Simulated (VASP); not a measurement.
# Ta (Fmmm) in VASP: single point with PBE

Aim: the single point of Ta with PBE.

Program: VASP 6.6.1. These are calculated values, not measurements. Logs are shortened: lines on timing, memory, paths and dates and some standing lists are left out, and cuts for length are marked.

## Step 1: The cell of the first run

It takes space group Fmmm (No. 69, orthorhombic). The conventional cell has a = 3.360 Å, b = 4.655 Å, c = 4.696 Å, α = 90.00°, β = 90.00°, γ = 90.00°. Within 3.8 Å of Ta (site symmetry mmm) lie 14 Ta at 2.87 to 3.36 Å.

## Step 2: Single point, PBE

INCAR reads:

```
SYSTEM = Ta
PREC     = Accurate       ! precision mode
ENCUT    = 520            ! plane-wave cutoff, eV
EDIFF    = 1E-6           ! SCF threshold, eV
ISMEAR   = 0              ! smearing method
SIGMA    = 0.1            ! smearing width, eV
LREAL    = .False.        ! projectors in reciprocal space
LASPH    = .True.         ! aspherical terms in the spheres
NELM     = 60             ! most SCF steps
ALGO     = Normal         ! electronic algorithm
ISIF     = 2              ! what is computed and relaxed
LWAVE    = .False.        ! write WAVECAR
LCHARG   = .False.        ! write CHGCAR
GGA      = PE             ! functional
NBANDS   = 30             ! bands
```

KPOINTS reads:

```
Automatic mesh
0
Gamma
  6 6 2
  0 0 0
```

POSCAR reads:

```
Ta
1.0
    2.3478605542     -1.6801497331      0.0000000000
    2.3478605542      1.6801497331      0.0000000000
    0.0000000000      0.0000000000      9.3094205903
Ta
4
Direct
    0.7499832502      0.2500167498      0.1250013645
    0.7500167498      0.2499832502      0.6250013645
    0.2500167498      0.7499832502      0.8749986355
    0.2499832502      0.7500167498      0.3749986355
```

Potentials or basis: VASP PAW PBE potentials, release 64 (Ta_pv).

On the command line:

```console
$ cat potpaw_PBE.64/Ta_pv/POTCAR > POTCAR
$ mpirun -np 1 vasp_std > vasp.out
```

OUTCAR:

```text
SYSTEM = Ta
   PREC = Accurate
   ENCUT = 520
   EDIFF = 1E-6
   ISMEAR = 0
   LREAL = .False.
   LASPH = .True.
   NELM = 60
   ISIF = 2
   GGA = PE

 ion  position               nearest neighbor table
   1  0.750  0.250  0.125-   3 2.87   4 2.87   4 2.87   3 2.87   4 3.31   4 3.31   3 3.31   3 3.31

   2  0.750  0.250  0.625-   4 2.87   3 2.87   3 2.87   4 2.87   3 3.31   3 3.31   4 3.31   4 3.31

   3  0.250  0.750  0.875-   1 2.87   2 2.87   2 2.87   1 2.87   2 3.31   2 3.31   1 3.31   1 3.31

   4  0.250  0.750  0.375-   2 2.87   1 2.87   1 2.87   2 2.87   1 3.31   1 3.31   2 3.31   2 3.31

  LATTYP: Found a base centered orthorhombic cell.
 ALAT       =     3.3602994662
 B/A-ratio  =     1.3974114973
 C/A-ratio  =     2.7704139717

  Lattice vectors:

 A1 = (  -2.3478605542,  -1.6801497331,   0.0000000000)
 A2 = (   2.3478605542,  -1.6801497331,   0.0000000000)
 A3 = (   0.0000000000,   0.0000000000,   9.3094205903)

Analysis of symmetry for initial positions (statically):
=====================================================================
 Subroutine PRICEL returns:
 Original cell was already a primitive cell.

 Routine SETGRP: Setting up the symmetry group for a
 base centered orthorhombic supercell.

 Subroutine GETGRP returns: Found  8 space group operations
 (whereof  4 operations were pure point group operations)
 out of a pool of  8 trial point group operations.

The static configuration has the point symmetry C_2h.
 The point group associated with its full space group is D_2h.

Analysis of symmetry for dynamics (positions and initial velocities):
=====================================================================
 Subroutine PRICEL returns:
 Original cell was already a primitive cell.

 Routine SETGRP: Setting up the symmetry group for a
 base centered orthorhombic supercell.

 Subroutine GETGRP returns: Found  8 space group operations
 (whereof  4 operations were pure point group operations)
 out of a pool of  8 trial point group operations.

The dynamic configuration has the point symmetry C_2h.
 The point group associated with its full space group is D_2h.

 Subroutine INISYM returns: Found  8 space group operations
 (whereof  4 operations are pure point group operations),
 and found     1 'primitive' translations

----------------------------------------------------------------------------------------

                                     Primitive cell

  volume of cell :      73.4468

  direct lattice vectors                    reciprocal lattice vectors
     2.347860554 -1.680149733  0.000000000     0.212959837 -0.297592524  0.000000000
     2.347860554  1.680149733  0.000000000     0.212959837  0.297592524  0.000000000
     0.000000000  0.000000000  9.309420590     0.000000000  0.000000000  0.107418071

  length of vectors
     2.887101021  2.887101021  9.309420590     0.365941529  0.365941529  0.107418071

  position of ions in fractional coordinates (direct lattice)
     0.749983250  0.250016750  0.125001365
     0.750016750  0.249983250  0.625001365
     0.250016750  0.749983250  0.874998635
     0.249983250  0.750016750  0.374998635

  ion indices of the primitive-cell ions
   primitive index   ion index
                 1           1
                 2           2
                 3           3
                 4           4

----------------------------------------------------------------------------------------

 KPOINTS: Automatic mesh

Automatic generation of k-mesh.
 Grid dimensions read from file:
 generate k-points for:    6    6    2

 Generating k-lattice:

  Cartesian coordinates                     Fractional coordinates (reciprocal lattice)
     0.035493306 -0.049598754  0.000000000     0.166666667  0.000000000  0.000000000
     0.035493306  0.049598754  0.000000000     0.000000000  0.166666667  0.000000000
     0.000000000  0.000000000  0.053709035     0.000000000  0.000000000  0.500000000

  Length of vectors
     0.060990255  0.060990255  0.053709035

  Shift w.r.t. Gamma in fractional coordinates (k-lattice)
     0.000000000  0.000000000  0.000000000

 Subroutine IBZKPT returns following result:
 ===========================================

 Found     26 irreducible k-points:

 Following reciprocal coordinates:
            Coordinates               Weight
  0.000000  0.000000  0.000000      1.000000
  0.166667  0.000000  0.000000      4.000000
  0.333333  0.000000  0.000000      4.000000
  0.500000  0.000000  0.000000      2.000000
  0.166667  0.166667  0.000000      2.000000
  0.333333  0.166667  0.000000      4.000000
[... 16 lines left out ...]
  0.333333  0.333333  0.500000      2.000000
  0.500000  0.333333  0.500000      4.000000
 [... further k-points ...]
   k-points           NKPTS =     26   k-points in BZ     NKDIM =     26   number of bands    NBANDS=     30
   number of dos      NEDOS =    301   number of ions     NIONS =      4
   total plane-waves  NPLWV =  40320
   dimension x,y,z NGX =    24 NGY =   24 NGZ =   70
   dimension x,y,z NGXF=    48 NGYF=   48 NGZF=  140
   ions per type =               4
   NGX,Y,Z   is equivalent  to a cutoff of  13.82, 13.82, 12.50 a.u.
   NGXF,Y,Z  is equivalent  to a cutoff of  27.64, 27.64, 25.00 a.u.
 SYSTEM =  Ta
   PREC   = accura    normal or accurate (medium, high low for compatibility)
   ISTART =      0    job   : 0-new  1-cont  2-samecut
   ICHARG =      2    charge: 1-file 2-atom 10-const
   ISPIN  =      1    spin polarized calculation?
   LNONCOLLINEAR =      F non collinear calculations
   LSORBIT =      F    spin-orbit coupling
   LASPH  =      T    aspherical Exc in radial PAW
   ENCUT  =  520.0 eV  38.22 Ry    6.18 a.u.   5.37  5.37 17.31*2*pi/ulx,y,z
   NELM   =     60;   NELMIN=  2; NELMDL= -5     # of ELM steps
   EDIFF  = 0.1E-05   stopping-criterion for ELM
   LREAL  =      F    real-space projection
   EDIFFG = 0.1E-04   stopping-criterion for IOM
   NSW    =      0    number of steps for IOM
   IBRION =     -1    ionic relax: 0-MD 1-quasi-New 2-CG
   NFREE  =      0    steps in history (QN), initial steepest desc. (CG)
   ISIF   =      2    stress and relaxation
   ISYM   =      2    0-nonsym 1-usesym 2-fastsym
   POTIM  = 0.5000    time-step for ionic-motion
   TEBEG  =    0.0;   TEEND  =   0.0 temperature during run
   PSTRESS=    0.0 pullay stress
   NELECT =      44.0000    total number of electrons
   NUPDOWN=      -1.0000    fix difference up-down
   EMIN   =  10.00;   EMAX   =-10.00  energy-range for DOS
   EFERMI =   0.00;   METHOD = LEGACY
   ISMEAR =     0;   SIGMA  =   0.10  broadening in eV -4-tet -1-fermi 0-gaus
   EFERMI_NEDOS =   21; number of points for ismear=-14 and -15
   IALGO  =     38    algorithm
   IMIX   =      4    mixing-type and parameters
     AMIX     =   0.40;   BMIX     =  1.00
     AMIX_MAG =   1.60;   BMIX_MAG =  1.00
  volume/ion in A,a.u.               =      18.36       123.91
  Fermi-wavevector in a.u.,A,eV,Ry     =   1.380071  2.607956 25.913599  1.904596
  Thomas-Fermi vector in A             =   2.504982
   LORBIT       =      0    0 simple, 1 ext, 2 COOP (PROOUT), +10 PAW based schemes
   GGA     = PE    functional components
   LHFCALC =     F    Hartree Fock is set to
   AEXX    =    0.0000 exact exchange contribution
   IVDW    =     0    specifies the selected vdW correction
   LEPSILON=     F    determine dielectric tensor
   LRPA    =     F    only Hartree local field effects (RPA)
 non-spin polarized calculation
 Gauss-broadening in eV      SIGMA  =   0.10
  energy-cutoff  :      520.00
  volume of cell :       73.45
 maximum number of plane-waves:      2010
 NGX is ok and might be reduce to    24

 number of electron      44.0000000 magnetization

 Free energy of the ion-electron system (eV)
  ---------------------------------------------------
  ext. energy  EPLUGINS =         0.00000000
  ---------------------------------------------------
  free energy    TOTEN  =       -47.14684090 eV

  energy without entropy =      -47.11002346  energy(sigma->0) =      -47.12843218

 E-fermi :   5.2898     XC(G=0): -12.5215

 val. band max:        5.2764763989   @ k =   0.5000   0.1667   0.0000
 cond. band min:       5.2928234169   @ k =   0.1667   0.0000   0.5000
 fundamental gap:      0.0163470180
 Fermi energy:         5.2898142755

 k-point     1 :       0.0000    0.0000    0.0000
  band No.  band energies     occupation
      1     -28.9217      2.00000
      2     -28.3871      2.00000
      3     -28.3870      2.00000
      4     -28.2031      2.00000
      5     -28.0163      2.00000
      6     -28.0163      2.00000
[... 22 lines left out ...]
     29       8.7711      0.00000
     30       9.1240      0.00000

 k-point     2 :       0.1667    0.0000    0.0000
  band No.  band energies     occupation
      1     -28.8286      2.00000
      2     -28.4912      2.00000
      3     -28.4912      2.00000
      4     -28.3002      2.00000
      5     -28.0573      2.00000
      6     -28.0338      2.00000
[... 22 lines left out ...]
     29       9.0023      0.00000
     30       9.4771      0.00000

 k-point     3 :       0.3333    0.0000    0.0000
  band No.  band energies     occupation
      1     -28.7690      2.00000
      2     -28.7690      2.00000
      3     -28.5899      2.00000
      4     -28.5861      2.00000
      5     -28.4856      2.00000
      6     -28.1449      2.00000
[... 22 lines left out ...]
     29       9.6828      0.00000
     30       9.8338      0.00000

 k-point     4 :       0.5000    0.0000    0.0000
  band No.  band energies     occupation
      1     -28.9273      2.00000
      2     -28.9273      2.00000
      3     -28.7198      2.00000
      4     -28.7198      2.00000
      5     -28.2850      2.00000
      6     -28.2850      2.00000
[... 616 lines left out ...]
     29       9.8351      0.00000
     30       9.8363      0.00000

 k-point    23 :       0.3333    0.3333    0.5000
  band No.  band energies     occupation
      1     -28.6435      2.00000
      2     -28.6435      2.00000
      3     -28.5882      2.00000
      4     -28.5882      2.00000
      5     -28.4557      2.00000
      6     -28.4557      2.00000
[... 22 lines left out ...]
     29      10.0775      0.00000
     30      10.0777      0.00000

 k-point    24 :       0.5000    0.3333    0.5000
  band No.  band energies     occupation
      1     -28.7759      2.00000
      2     -28.7759      2.00000
      3     -28.6972      2.00000
      4     -28.6972      2.00000
      5     -28.4840      2.00000
      6     -28.4840      2.00000
[... 22 lines left out ...]
     29      10.3150      0.00000
     30      10.3150      0.00000

 [... further k-points ...]

------------------------ aborting loop because EDIFF is reached ----------------------------------------

  FORCE on cell =-STRESS in cart. coord.  units (eV):
  Direction    XX          YY          ZZ          XY          YZ          ZX
  --------------------------------------------------------------------------------------
  -------------------------------------------------------------------------------------
  Total        0.0302585     -0.0256285      0.0658513      0.0000000      0.0000000      0.0000000
  in kB        0.6600620     -0.5590639      1.4364881      0.0000000      0.0000000      0.0000000
  external PRESSURE =       0.5124954 kB  Pullay stress =       0.0000000 kB

 VOLUME and BASIS-vectors are now :
 -----------------------------------------------------------------------------
  energy-cutoff  :      520.00
  volume of cell :       73.45
      direct lattice vectors                 reciprocal lattice vectors
     2.347860554 -1.680149733  0.000000000     0.212959837 -0.297592524  0.000000000
     2.347860554  1.680149733  0.000000000     0.212959837  0.297592524  0.000000000
     0.000000000  0.000000000  9.309420590     0.000000000  0.000000000  0.107418071

 POSITION                                       TOTAL-FORCE (eV/Angst)
 -----------------------------------------------------------------------------------
      2.34786     -0.84002      1.16369         0.000000     -0.000202     -0.000106
      2.34786     -0.84013      5.81840         0.000000      0.000202     -0.000106
      2.34786      0.84002      8.14573         0.000000      0.000202      0.000106
      2.34786      0.84013      3.49102         0.000000     -0.000202      0.000106
 -----------------------------------------------------------------------------------
    total drift:                               -0.000000     -0.000000     -0.000000

  FREE ENERGIE OF THE ION-ELECTRON SYSTEM (eV)
  ---------------------------------------------------
  free  energy   TOTEN  =       -47.1468408965 eV

  energy  without entropy=      -47.1100234649  energy(sigma->0) =      -47.12843218
```

It took 22 s on 1 thread of AMD EPYC 9R45 (Zen 5), shared host; peak memory 0.17 GiB.

What came out:

```
Free energy            : -47.1468 eV
Pressure               : 0.1 GPa
Band gap on the k mesh : zero (bands 22 and 23 overlap by 1.54 eV)
```

Caveat: the k points lie up to 0.38 Å⁻¹ apart, too coarse for converged energies and pressures of a metal; spin-orbit coupling is left out, which moves the levels of the heavy elements.
